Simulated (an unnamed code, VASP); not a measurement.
# BN in VASP and in the unnamed code

```
B N
1.0
     2.50884    0.00000    0.00000
    -1.25442    2.17272    0.00000
     0.00000    0.00000   17.50000
B N
1 1
Direct
  0.33333 0.66667 0.25714
  0.66667 0.33333 0.25714
```

Alike in both runs: task single point; functional PBE; dispersion D3(BJ); k mesh 12 × 12 × 1; no spin polarisation.

|  | VASP | unnamed code |
| --- | --- | --- |
| version | VASP 6.6.1 | unnamed code |
| potentials or method | VASP PAW PBE potentials, release 64 (B, N) | scalar-relativistic, plane waves, PAW |
| plane-wave cutoff (eV) | 520 | 420 |
| occupations | methfessel-paxton of order 1, width 0.05 eV | gaussian, width 0.05 eV |
| valence electrons in the cell | 8 | 8 |

|  | VASP | unnamed code | unnamed code less VASP |
| --- | --- | --- | --- |
| gap on the k mesh at the Fermi level (eV) | 4.67 | 4.68 | +0.003 |

How long it took:

- unnamed code: 1.8 s of wall time on 1 thread of an Intel Xeon Platinum 8488C (Sapphire Rapids), started by `dft run input.yaml --threads 1 --pin off --max-ram 3072MiB --backend cpu --events-out ev --progress --plain --runs-dir out`.

Each time is that of a single run on a host shared with other jobs, which can slow it. A time includes anything else that the run computed. The unnamed code was a development build. These times show the scale of the cost.
